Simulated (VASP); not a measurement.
# ZnO2 (R-3) in VASP: further runs, part 2 of 2

VASP 6.6.1. Earlier steps stand in the parts before.

## 4. Single point, PBEsol (9.00 Å³/atom)

Input file INCAR:

```
  ALGO = Normal
  EDIFF = 1E-6
  ENCUT = 600
  GGA = PS
  GGA_COMPAT = F
  ISIF = 2
  ISMEAR = 0
  LASPH = T
  LCHARG = F
  LREAL = F
  LWAVE = F
  NBANDS = 60
  NELM = 120
  PREC = Accurate
  SIGMA = 0.05
```

Input file KPOINTS:

```
k-points
0
Gamma
  6 6 6
```

Input file POSCAR:

```
ZnO2
1.0
    4.7646764709      0.1169673463      0.1169673463
    0.1169673463      4.7646764709      0.1169673463
    0.1169673463      0.1169673463      4.7646764709
Zn O
4 8
Direct
    0.0000000000      0.5000000000      0.5000000000
    0.5000000000      0.5000000000      0.0000000000
    0.5000000000      0.0000000000      0.5000000000
    0.0000000000      0.0000000000      0.0000000000
    0.4124604578      0.0875395422      0.9124604578
    0.0875395422      0.9124604578      0.4124604578
    0.9124604578      0.4124604578      0.0875395422
    0.5875395422      0.5875395422      0.5875395422
    0.4124604578      0.4124604578      0.4124604578
    0.0875395422      0.5875395422      0.9124604578
    0.9124604578      0.0875395422      0.5875395422
    0.5875395422      0.9124604578      0.0875395422
```

Potentials or basis: VASP PAW PBE potentials, release 64 (Zn, O).

On the command line:

```sh
> cat potpaw_PBE.64/Zn/POTCAR potpaw_PBE.64/O/POTCAR > POTCAR
> mpirun -np 1 vasp_std > vasp.out
```

OUTCAR:

```text
EDIFF = 1E-6
   ENCUT = 600
   GGA = PS
   ISIF = 2
   ISMEAR = 0
   LASPH = T
   LREAL = F
   NELM = 120
   PREC = Accurate

 ion  position               nearest neighbor table
   1  0.000  0.500  0.500-   8 2.02   9 2.02   6 2.05  11 2.05  10 2.10   7 2.10
   2  0.500  0.500  0.000-   8 2.02   9 2.02   7 2.05  10 2.05   5 2.10  12 2.10
   3  0.500  0.000  0.500-   8 2.02   9 2.02   5 2.05  12 2.05  11 2.10   6 2.10
   4  0.000  0.000  0.000-   5 2.05   6 2.05   7 2.05  10 2.05  11 2.05  12 2.05
   5  0.412  0.088  0.912-  12 1.42   4 2.05   3 2.05   2 2.10
[... 1745 lines left out ...]
 -----------------------------------------------------------------------------
  energy-cutoff  :      600.00
  volume of cell :      107.98
      direct lattice vectors                 reciprocal lattice vectors
     4.764676471  0.116967346  0.116967346     0.210125033 -0.005034732 -0.005034732
     0.116967346  4.764676471  0.116967346    -0.005034732  0.210125033 -0.005034732
     0.116967346  0.116967346  4.764676471    -0.005034732 -0.005034732  0.210125033

 POSITION                                       TOTAL-FORCE (eV/Angst)
 -----------------------------------------------------------------------------------
      0.11697      2.44082      2.44082         0.000000      0.000000      0.000000
      2.44082      2.44082      0.11697         0.000000      0.000000      0.000000
      2.44082      0.11697      2.44082         0.000000      0.000000      0.000000
      0.00000      0.00000      0.00000         0.000000      0.000000      0.000000
      2.08221      0.57207      4.40606        -0.659337      1.019880     -0.686792
      0.57207      4.40606      2.08221         1.019880     -0.686792     -0.659337
      4.40606      2.08221      0.57207        -0.686792     -0.659337      1.019880
      2.93688      2.93688      2.93688        -0.573216     -0.573216     -0.573216
      2.06173      2.06173      2.06173         0.573216      0.573216      0.573216
      0.59255      2.91640      4.42654         0.686792      0.659337     -1.019880
      4.42654      0.59255      2.91640        -1.019880      0.686792      0.659337
      2.91640      4.42654      0.59255         0.659337     -1.019880      0.686792
 -----------------------------------------------------------------------------------
    total drift:                                0.000000      0.000000     -0.000000

  FREE ENERGIE OF THE ION-ELECTRON SYSTEM (eV)
  ---------------------------------------------------
  free  energy   TOTEN  =       -56.8338980577 eV

  energy  without entropy=      -56.8338980577  energy(sigma->0) =      -56.83389806
```

stdout:

```text
POSCAR found type information on POSCAR ZnO
 POSCAR found :  2 types and      12 ions
 scaLAPACK will be used
 -----------------------------------------------------------------------------
|                                                                             |
|                                                                             |
|     You enforced a specific xc type in the INCAR file but a different       |
|     I HOPE YOU KNOW WHAT YOU ARE DOING!                                     |
|                                                                             |
 -----------------------------------------------------------------------------

 LDA part: xc-table for (Slater+PW92), standard interpolation
 POSCAR, INCAR and KPOINTS ok, starting setup
 FFT: planning ... GRIDC
 FFT: planning ... GRID_SOFT
 FFT: planning ... GRID
 WAVECAR not read
 entering main loop
```

Wall time 3.8 min (1 thread of Oxide Virtual Turin-like, shared host); peak memory 0.34 GiB.

Results:

```yaml
Free_energy: -56.8339 eV
Pressure: 14.6 GPa
Largest_force: 1.395 eV/Å
Band_gap_on_the_k_mesh: 1.41 eV (least direct gap 1.80 eV)
```

Forces on the atoms (eV/Å):
```
Zn   0.000  0.000  0.000
Zn   0.000  0.000  0.000
Zn   0.000  0.000  0.000
Zn   0.000  0.000  0.000
O   -0.659  1.020 -0.687
O    1.020 -0.687 -0.659
O   -0.687 -0.659  1.020
O   -0.573 -0.573 -0.573
O    0.573  0.573  0.573
O    0.687  0.659 -1.020
O   -1.020  0.687  0.659
O    0.659 -1.020  0.687
```

Levels at points of the mesh, in eV from the valence-band top:
| k point | band 44 | band 45 | band 46 | band 47 | band 48 | band 49 | band 50 | band 51 | band 52 | band 53 |
| --- | --- | --- | --- | --- | --- | --- | --- | --- | --- | --- |
| (0.00, 0.00, 0.00) | -0.42 | -0.42 | -0.37 | 0.00 | 0.00 | 1.99 | 3.16 | 3.87 | 3.87 | 3.97 |
| (0.50, 0.00, 0.00) | -1.69 | -1.61 | -1.40 | -0.40 | -0.15 | 1.65 | 2.91 | 3.43 | 3.89 | 5.76 |
| (0.50, 0.50, 0.00) | -1.93 | -1.81 | -1.47 | -1.34 | -1.34 | 1.83 | 3.39 | 3.40 | 3.55 | 6.13 |
| (0.50, 0.50, 0.50) | -2.45 | -2.45 | -2.45 | -2.21 | -2.21 | 2.36 | 4.00 | 4.24 | 4.24 | 6.66 |

Caveat: the cell stands under pressure; the PAW data sets were made with another functional, which shifts forces and pressure a little. A k mesh can miss the band edges.

## 5. Overview

```csv
cell,gap on the mesh (eV),pressure (GPa),largest force (eV/Å)
"a = 4.785 Å, angles 84.2°, 12 atoms",0.20,15.4,2.13
"a = 4.784 Å, angles 95.3°, 12 atoms",1.46,15.6,6.62
"a = 4.768 Å, angles 87.2°, 12 atoms",1.41,14.6,1.40
```

Alike in all rows: task single point; level PBEsol; potentials or basis VASP PAW PBE potentials, release 64 (Zn, O); no spin polarisation; k mesh 6 × 6 × 6; cutoff (eV) 600; smearing gaussian 0.05 eV.

Caveats: the cell stands under pressure; the PAW data sets were made with another functional, which shifts forces and pressure a little.

Absolute energies hang on the potentials; compare differences alone.
